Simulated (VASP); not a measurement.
# Zn15Se16 (a cell with a defect) in VASP: further runs

Zn15Se16 (a cell with a defect) is run at these levels: LDA; tasks: single point.

Everything below comes from runs of VASP 6.6.1. Logs are shortened: lines on timing, memory, paths and dates and some standing lists are left out, and cuts for length are marked.

**1. The cell of the first run**

The cell holds a defect, 31 atoms: a = 9.643 Å, b = 9.643 Å, c = 9.643 Å, α = 109.47°, β = 109.47°, γ = 109.47°.

**2. Single point, LDA**

File INCAR:

```
PREC = Accurate
ENCUT = 520
EDIFF = 1E-7
ISMEAR = 0
SIGMA = 0.02
LREAL = Auto
LASPH = True
NELM = 100
ALGO = Normal
ISIF = 2
LWAVE = False
LCHARG = False
GGA = CA
NBANDS = 159
NELECT = 278.0
```

File KPOINTS:

```
Automatic mesh
0
Gamma
  2 2 2
  0.5 0.5 0.5
```

File POSCAR:

```
Zn15Se16
1.0
    5.5675272874      5.5675272874     -5.5675272874
   -5.5675272874     -5.5675272874     -5.5675272874
   -5.5675272874      5.5675272874      5.5675272874
Zn Se
15 16
Direct
    0.2474476422      0.4887011522      0.2499999422
    0.7387011842     -0.0025523000      0.2500000320
    0.7525523062      0.5025522742      0.7412534842
   -0.0087464322      0.5025523640      0.5025523640
    0.2474476422      0.2499999422      0.4887011522
    0.4999999742     -0.0025523898      0.4887011522
    0.7525523062      0.7412534842      0.5025522742
    1.0000000382      0.7500000062      0.2500000320
    0.4999999742      0.4887011522     -0.0025523898
    0.7387011842      0.2500000320     -0.0025523000
    0.0000000000      0.2499999422      0.7500000062
    0.2612987642      1.0112987704      0.7587464384
    0.5000000640      0.7500000062      0.7500000062
    0.0087464322      0.0112988220      0.0112988220
    0.2612988540      0.7587465282      0.0112988220
    0.2512630703      0.4999737507      0.0012631281
    0.4999999742      0.2499999422      0.0169008601
    0.7499736929      0.0012630383      0.0012630383
    0.7330990562      0.4830991141      0.4830991141
   -0.0012893516      0.4987369359      0.2500000320
    0.2669008921      0.2500000320      0.2500000320
    0.4999999742      0.0169008601      0.2499999422
    0.7487369679      0.7487107444      0.2500000320
    0.0012893516      0.7512893577      0.0000263133
    0.4999999742      0.4987369359      0.7487106546
    0.7487369679      0.2500000320      0.7487107444
   -0.0012893516      0.2500000320      0.4987369359
    0.2512630703      0.0012631281      0.4999737507
    0.4999999742      0.7487106546      0.4987369359
    0.0012893516      0.0000263133      0.7512893577
    0.2500262555      0.7512892679      0.7512892679
```

Potentials or basis: VASP PAW LDA potentials, release 64 (Zn, Se).

On the command line:

```console
cat potpaw_LDA.64/Zn/POTCAR potpaw_LDA.64/Se/POTCAR > POTCAR
mpirun -np 1 vasp_std > vasp.out
```

OUTCAR:

```text
PREC = Accurate
   ENCUT = 520
   EDIFF = 1E-7
   ISMEAR = 0
   LREAL = Auto
   LASPH = True
   NELM = 100
   ISIF = 2
   GGA = CA
   NELECT = 278.0

 ion  position               nearest neighbor table
   1  0.247  0.489  0.250-  21 2.37  20 2.43  16 2.45  29 2.45
   2  0.739  0.997  0.250-  22 2.37  23 2.43  27 2.45  18 2.45
   3  0.753  0.503  0.741-  19 2.37  24 2.43  26 2.45  25 2.45
   4  0.991  0.503  0.503-  19 2.37  31 2.43  27 2.45  20 2.45
   5  0.247  0.250  0.489-  21 2.37  27 2.43  28 2.45  25 2.45
   6  0.500  0.997  0.489-  22 2.37  29 2.43  28 2.45  26 2.45
[... 8 lines left out ...]
  15  0.261  0.759  0.011-  22 2.37  16 2.43  31 2.45  24 2.45
  16  0.251  0.500  0.001-  11 2.42  15 2.43   1 2.45   9 2.45
  17  0.500  0.250  0.017-  10 2.37  12 2.37   9 2.37
  18  0.750  0.001  0.001-  13 2.42  14 2.43   2 2.45  10 2.45
  19  0.733  0.483  0.483-   3 2.37   7 2.37   4 2.37
  20  0.999  0.499  0.250-   8 2.42   1 2.43   4 2.45  10 2.45
  21  0.267  0.250  0.250-   1 2.37   5 2.37  14 2.37
  22  0.500  0.017  0.250-  15 2.37   2 2.37   6 2.37
  23  0.749  0.749  0.250-   8 2.42   2 2.43   7 2.45   9 2.45
  24  0.001  0.751  0.000-   8 2.42   3 2.43  14 2.45  15 2.45
  25  0.500  0.499  0.749-  13 2.42   9 2.43   5 2.45   3 2.45
  26  0.749  0.250  0.749-  11 2.42  10 2.43   3 2.45   6 2.45
  27  0.999  0.250  0.499-  11 2.42   5 2.43   4 2.45   2 2.45
  28  0.251  0.001  0.500-   8 2.42  12 2.43   5 2.45   6 2.45
  29  0.500  0.749  0.499-  13 2.42   6 2.43   7 2.45   1 2.45
  30  0.001  0.000  0.751-  11 2.42   7 2.43  12 2.45  14 2.45
  31  0.250  0.751  0.751-  13 2.42   4 2.43  15 2.45  12 2.45

  LATTYP: Found a body centered cubic cell.
 ALAT       =    11.1350545748

  Lattice vectors:

 A1 = (   5.5675272874,   5.5675272874,  -5.5675272874)
 A2 = (  -5.5675272874,  -5.5675272874,  -5.5675272874)
 A3 = (  -5.5675272874,   5.5675272874,   5.5675272874)

Analysis of symmetry for initial positions (statically):
=====================================================================
 Subroutine PRICEL returns:
 Original cell was already a primitive cell.

 Routine SETGRP: Setting up the symmetry group for a
 body centered cubic supercell.

 Subroutine GETGRP returns: Found 24 space group operations
 (whereof  2 operations were pure point group operations)
 out of a pool of 48 trial point group operations.

The static configuration has the point symmetry C_1h.
 The point group associated with its full space group is T_d .

Analysis of symmetry for dynamics (positions and initial velocities):
=====================================================================
 Subroutine PRICEL returns:
 Original cell was already a primitive cell.

 Routine SETGRP: Setting up the symmetry group for a
 body centered cubic supercell.

 Subroutine GETGRP returns: Found 24 space group operations
 (whereof  2 operations were pure point group operations)
 out of a pool of 48 trial point group operations.

The dynamic configuration has the point symmetry C_1h.
 The point group associated with its full space group is T_d .

 Subroutine INISYM returns: Found 24 space group operations
 (whereof  2 operations are pure point group operations),
 and found     1 'primitive' translations

----------------------------------------------------------------------------------------

                                     Primitive cell

  volume of cell :     690.3146

  direct lattice vectors                    reciprocal lattice vectors
     5.567527287  5.567527287 -5.567527287     0.000000000  0.089806475 -0.089806475
    -5.567527287 -5.567527287 -5.567527287    -0.089806475  0.000000000 -0.089806475
    -5.567527287  5.567527287  5.567527287    -0.089806475  0.089806475  0.000000000

  length of vectors
     9.643240134  9.643240134  9.643240134     0.127005535  0.127005535  0.127005535

  position of ions in fractional coordinates (direct lattice)
     0.247447642  0.488701152  0.249999942
     0.738701184  0.997447700  0.250000032
     0.752552306  0.502552274  0.741253484
     0.991253568  0.502552364  0.502552364
     0.247447642  0.249999942  0.488701152
     0.499999974  0.997447610  0.488701152
[... 23 lines left out ...]
     0.001289352  0.000026313  0.751289358
     0.250026256  0.751289268  0.751289268

  ion indices of the primitive-cell ions
   primitive index   ion index
                 1           1
                 2           2
                 3           3
                 4           4
                 5           5
                 6           6
[... 23 lines left out ...]
                30          30
                31          31

----------------------------------------------------------------------------------------

 KPOINTS: Automatic mesh

Automatic generation of k-mesh.
 Grid dimensions read from file:
 generate k-points for:    2    2    2

 Generating k-lattice:

  Cartesian coordinates                     Fractional coordinates (reciprocal lattice)
     0.000000000  0.044903237 -0.044903237     0.500000000  0.000000000  0.000000000
    -0.044903237  0.000000000 -0.044903237     0.000000000  0.500000000  0.000000000
    -0.044903237  0.044903237  0.000000000     0.000000000  0.000000000  0.500000000

  Length of vectors
     0.063502767  0.063502767  0.063502767

  Shift w.r.t. Gamma in fractional coordinates (k-lattice)
     0.500000000  0.500000000  0.500000000

 Subroutine IBZKPT returns following result:
 ===========================================

 Found      2 irreducible k-points:

 Following reciprocal coordinates:
            Coordinates               Weight
  0.250000  0.250000  0.250000      2.000000
 -0.250000  0.250000  0.250000      6.000000
   k-points           NKPTS =      2   k-points in BZ     NKDIM =      2   number of bands    NBANDS=    159
   number of dos      NEDOS =    301   number of ions     NIONS =     31
   total plane-waves  NPLWV = 373248
   dimension x,y,z NGX =    72 NGY =   72 NGZ =   72
   dimension x,y,z NGXF=   144 NGYF=  144 NGZF=  144
   ions per type =              15  16
   NGX,Y,Z   is equivalent  to a cutoff of  12.41, 12.41, 12.41 a.u.
   NGXF,Y,Z  is equivalent  to a cutoff of  24.83, 24.83, 24.83 a.u.
 SYSTEM =  unknown system
   PREC   = accura    normal or accurate (medium, high low for compatibility)
   ISTART =      0    job   : 0-new  1-cont  2-samecut
   ICHARG =      2    charge: 1-file 2-atom 10-const
   ISPIN  =      1    spin polarized calculation?
   LNONCOLLINEAR =      F non collinear calculations
   LSORBIT =      F    spin-orbit coupling
   LASPH  =      T    aspherical Exc in radial PAW
   ENCUT  =  520.0 eV  38.22 Ry    6.18 a.u.  17.93 17.93 17.93*2*pi/ulx,y,z
   NELM   =    100;   NELMIN=  2; NELMDL= -5     # of ELM steps
   EDIFF  = 0.1E-06   stopping-criterion for ELM
   LREAL  =      T    real-space projection
   EDIFFG = 0.1E-05   stopping-criterion for IOM
   NSW    =      0    number of steps for IOM
   IBRION =     -1    ionic relax: 0-MD 1-quasi-New 2-CG
   NFREE  =      0    steps in history (QN), initial steepest desc. (CG)
   ISIF   =      2    stress and relaxation
   ISYM   =      2    0-nonsym 1-usesym 2-fastsym
   POTIM  = 0.5000    time-step for ionic-motion
   TEBEG  =    0.0;   TEEND  =   0.0 temperature during run
   PSTRESS=    0.0 pullay stress
   NELECT =     278.0000    total number of electrons
   NUPDOWN=      -1.0000    fix difference up-down
   EMIN   =  10.00;   EMAX   =-10.00  energy-range for DOS
   EFERMI =   0.00;   METHOD = LEGACY
   ISMEAR =     0;   SIGMA  =   0.02  broadening in eV -4-tet -1-fermi 0-gaus
   EFERMI_NEDOS =   21; number of points for ismear=-14 and -15
   IALGO  =     38    algorithm
   IMIX   =      4    mixing-type and parameters
     AMIX     =   0.40;   BMIX     =  1.00
     AMIX_MAG =   1.60;   BMIX_MAG =  1.00
  volume/ion in A,a.u.               =      22.27       150.27
  Fermi-wavevector in a.u.,A,eV,Ry     =   1.208947  2.284579 19.885647  1.461554
  Thomas-Fermi vector in A             =   2.344540
   LORBIT       =      0    0 simple, 1 ext, 2 COOP (PROOUT), +10 PAW based schemes
   GGA     = CA    functional components
   LHFCALC =     F    Hartree Fock is set to
   AEXX    =    0.0000 exact exchange contribution
   IVDW    =     0    specifies the selected vdW correction
   LEPSILON=     F    determine dielectric tensor
   LRPA    =     F    only Hartree local field effects (RPA)
 non-spin polarized calculation
 Gauss-broadening in eV      SIGMA  =   0.02
  energy-cutoff  :      520.00
  volume of cell :      690.31
 maximum number of plane-waves:     18609
   NGX = 35   NGY = 35   NGZ = 35

 number of electron     278.0000006 magnetization

 Free energy of the ion-electron system (eV)
  ---------------------------------------------------
  ext. energy  EPLUGINS =         0.00000000
  ---------------------------------------------------
  free energy    TOTEN  =      -109.45321857 eV

  energy without entropy =     -109.45321857  energy(sigma->0) =     -109.45321857

 E-fermi :   1.7806     XC(G=0):  -9.8627

 val. band max:        1.6751213210   @ k =   0.2500   0.2500   0.2500
 cond. band min:       4.5378588740   @ k =   0.2500   0.2500   0.2500
 fundamental gap:      2.8627375531
 Fermi energy:         1.7805587447

 k-point     1 :       0.2500    0.2500    0.2500
  band No.  band energies     occupation
      1     -11.3852      2.00000
      2     -11.3852      2.00000
      3     -11.3852      2.00000
      4     -11.2008      2.00000
      5     -10.8035      2.00000
      6     -10.8035      2.00000
[... 143 lines left out ...]
    150       5.3983      0.00000
    151       5.3983      0.00000

 k-point     2 :      -0.2500    0.2500    0.2500
  band No.  band energies     occupation
      1     -11.5970      2.00000
      2     -11.1949      2.00000
      3     -11.1316      2.00000
      4     -11.1316      2.00000
      5     -11.0837      2.00000
      6     -10.9136      2.00000
[... 143 lines left out ...]
    150       5.9750      0.00000
    151       5.9944      0.00000
 [bands above 151 left out]

------------------------ aborting loop because EDIFF is reached ----------------------------------------

  FORCE on cell =-STRESS in cart. coord.  units (eV):
  Direction    XX          YY          ZZ          XY          YZ          ZX
  --------------------------------------------------------------------------------------
  -------------------------------------------------------------------------------------
  Total       12.1311936     12.1311936     12.1311936      0.0000000      0.0000000     -0.0000000
  in kB       28.1557475     28.1557475     28.1557475      0.0000000      0.0000000     -0.0000000
  external PRESSURE =      28.1557475 kB  Pullay stress =       0.0000000 kB

 VOLUME and BASIS-vectors are now :
 -----------------------------------------------------------------------------
  energy-cutoff  :      520.00
  volume of cell :      690.31
      direct lattice vectors                 reciprocal lattice vectors
     5.567527287  5.567527287 -5.567527287     0.000000000  0.089806475 -0.089806475
    -5.567527287 -5.567527287 -5.567527287    -0.089806475  0.000000000 -0.089806475
    -5.567527287  5.567527287  5.567527287    -0.089806475  0.089806475  0.000000000

 POSITION                                       TOTAL-FORCE (eV/Angst)
 -----------------------------------------------------------------------------------
     -2.73507      0.04870     -2.70665        -0.011184     -0.011184      0.002243
     -2.83246     -0.04870     -8.27417         0.011184      0.011184      0.002243
     -2.73507      5.51883     -2.86088        -0.011184      0.011184     -0.002243
     -0.07712      5.51883     -5.51883        -0.002243      0.011184     -0.011184
     -2.73507      2.70665     -0.04870        -0.011184     -0.002243      0.011184
     -5.49041     -0.04870     -5.61622         0.002243      0.011184      0.011184
[... 23 lines left out ...]
     -4.17579      4.18986      4.17550         0.009889     -0.007760      0.009889
     -6.97362      1.39203     -1.39203         0.007760     -0.009889      0.009889
 -----------------------------------------------------------------------------------
    total drift:                               -0.002526     -0.001675      0.001978

  FREE ENERGIE OF THE ION-ELECTRON SYSTEM (eV)
  ---------------------------------------------------
  free  energy   TOTEN  =      -109.4532185698 eV

  energy  without entropy=     -109.4532185698  energy(sigma->0) =     -109.45321857
```

Run time: 11 min. Hardware: 1 thread of Intel Xeon 8481C, shared host; peak memory 0.63 GiB.

What came out:

- Free energy: -109.4532 eV
- Largest force: 0.055 eV/Å

Forces on the atoms (eV/Å):
```
Zn  -0.011 -0.011  0.002
Zn   0.011  0.011  0.002
Zn  -0.011  0.011 -0.002
Zn  -0.002  0.011 -0.011
Zn  -0.011 -0.002  0.011
Zn   0.002  0.011  0.011
Zn  -0.011  0.002 -0.011
Zn   0.000  0.000  0.000
Zn   0.002 -0.011 -0.011
Zn   0.011 -0.002 -0.011
Zn   0.000  0.000  0.000
Zn   0.011 -0.011 -0.002
Zn   0.000  0.000  0.000
Zn  -0.002 -0.011  0.011
Zn   0.011  0.002  0.011
Se  -0.010 -0.008 -0.010
Se  -0.032  0.032  0.032
Se   0.008  0.010 -0.010
Se   0.032 -0.032  0.032
Se   0.010  0.010 -0.008
Se   0.032  0.032 -0.032
Se  -0.032 -0.032 -0.032
Se  -0.010 -0.010 -0.008
Se   0.010 -0.010  0.008
Se  -0.008  0.010  0.010
Se  -0.010  0.008  0.010
Se   0.010  0.008 -0.010
Se  -0.010  0.010  0.008
Se  -0.008 -0.010 -0.010
Se   0.010 -0.008  0.010
Se   0.008 -0.010  0.010
```

Caveat: the cell carries a net charge on a neutralising background, which shifts energy and pressure; the cell is charged against a uniform background, so pressure and absolute levels hang on convention.

**3. Single point, LDA (atoms taken out, then relaxed in part)**

File INCAR:

```
  PREC = Accurate
  ENCUT = 520
  EDIFF = 1E-6
  ISMEAR = 0
  SIGMA = 0.02
  LREAL = Auto
  LASPH = True
  NELM = 80
  ALGO = Normal
  ISIF = 2
  LWAVE = False
  LCHARG = False
  GGA = CA
  NELECT = 278.0
  NBANDS = 159
```

KPOINTS is that of step 2.

File POSCAR:

```
Zn15Se16
1.0
    5.5675272874      5.5675272874     -5.5675272874
   -5.5675272874     -5.5675272874     -5.5675272874
   -5.5675272874      5.5675272874      5.5675272874
Zn Se
15 16
Direct
    0.2474476798      0.4887011935      0.2500000000
    0.7387011935     -0.0025523202      0.2500000000
    0.7525523202      0.5025523202      0.7412535137
   -0.0087464863      0.5025523202      0.5025523202
    0.2474476798      0.2500000000      0.4887011935
    0.5000000000     -0.0025523202      0.4887011935
    0.7525523202      0.7412535137      0.5025523202
    1.0000000000      0.7500000000      0.2500000000
    0.5000000000      0.4887011935     -0.0025523202
    0.7387011935      0.2500000000     -0.0025523202
    0.0000000000      0.2500000000      0.7500000000
    0.2612988065      1.0112988065      0.7587464863
    0.5000000000      0.7500000000      0.7500000000
    0.0087464863      0.0112988065      0.0112988065
    0.2612988065      0.7587464863      0.0112988065
    0.2512630427      0.4999737238      0.0012630427
    0.5000000000      0.2500000000      0.0169009013
    0.7499737238      0.0012630427      0.0012630427
    0.7330990987      0.4830990987      0.4830990987
   -0.0012893188      0.4987369573      0.2500000000
    0.2669009013      0.2500000000      0.2500000000
    0.5000000000      0.0169009013      0.2500000000
    0.7487369573      0.7487106812      0.2500000000
    0.0012893188      0.7512893188      0.0000262762
    0.5000000000      0.4987369573      0.7487106812
    0.7487369573      0.2500000000      0.7487106812
   -0.0012893188      0.2500000000      0.4987369573
    0.2512630427      0.0012630427      0.4999737238
    0.5000000000      0.7487106812      0.4987369573
    0.0012893188      0.0000262762      0.7512893188
    0.2500262762      0.7512893188      0.7512893188
```

Potentials or basis: VASP PAW LDA potentials, release 64 (Zn, Se).

On the command line:

```console
cat potpaw_LDA.64/Zn/POTCAR potpaw_LDA.64/Se/POTCAR > POTCAR
mpirun -np 1 vasp_std > vasp.out
```

It took 11 min on 1 thread of Intel Xeon (Emerald Rapids), shared host; peak memory 0.63 GiB.

It converged, with:

```
Free energy   : -109.4532 eV
Largest force : 0.056 eV/Å
```

Forces on the atoms (eV/Å):
```
Zn  -0.011 -0.011  0.002
Zn   0.011  0.011  0.002
Zn  -0.011  0.011 -0.002
Zn  -0.002  0.011 -0.011
Zn  -0.011 -0.002  0.011
Zn   0.002  0.011  0.011
Zn  -0.011  0.002 -0.011
Zn   0.000  0.000  0.000
Zn   0.002 -0.011 -0.011
Zn   0.011 -0.002 -0.011
Zn   0.000  0.000  0.000
Zn   0.011 -0.011 -0.002
Zn   0.000  0.000  0.000
Zn  -0.002 -0.011  0.011
Zn   0.011  0.002  0.011
Se  -0.010 -0.008 -0.010
Se  -0.032  0.032  0.032
Se   0.008  0.010 -0.010
Se   0.032 -0.032  0.032
Se   0.010  0.010 -0.008
Se   0.032  0.032 -0.032
Se  -0.032 -0.032 -0.032
Se  -0.010 -0.010 -0.008
Se   0.010 -0.010  0.008
Se  -0.008  0.010  0.010
Se  -0.010  0.008  0.010
Se   0.010  0.008 -0.010
Se  -0.010  0.010  0.008
Se  -0.008 -0.010 -0.010
Se   0.010 -0.008  0.010
Se   0.008 -0.010  0.010
```

Levels at points of the mesh, in eV from the Fermi level:
```csv
k point,band 135,band 136,band 137,band 138,band 139,band 140,band 141,band 142,band 143,band 144
"(0.25, 0.25, 0.25)",-0.47,-0.47,-0.11,-0.11,-0.11,2.76,2.76,2.76,3.03,3.49
```

Caveat: the cell carries a net charge on a neutralising background, which shifts energy and pressure; the cell differs from its parent crystal (atoms taken out, then relaxed in part); the cell is charged against a uniform background, so pressure and absolute levels hang on convention.
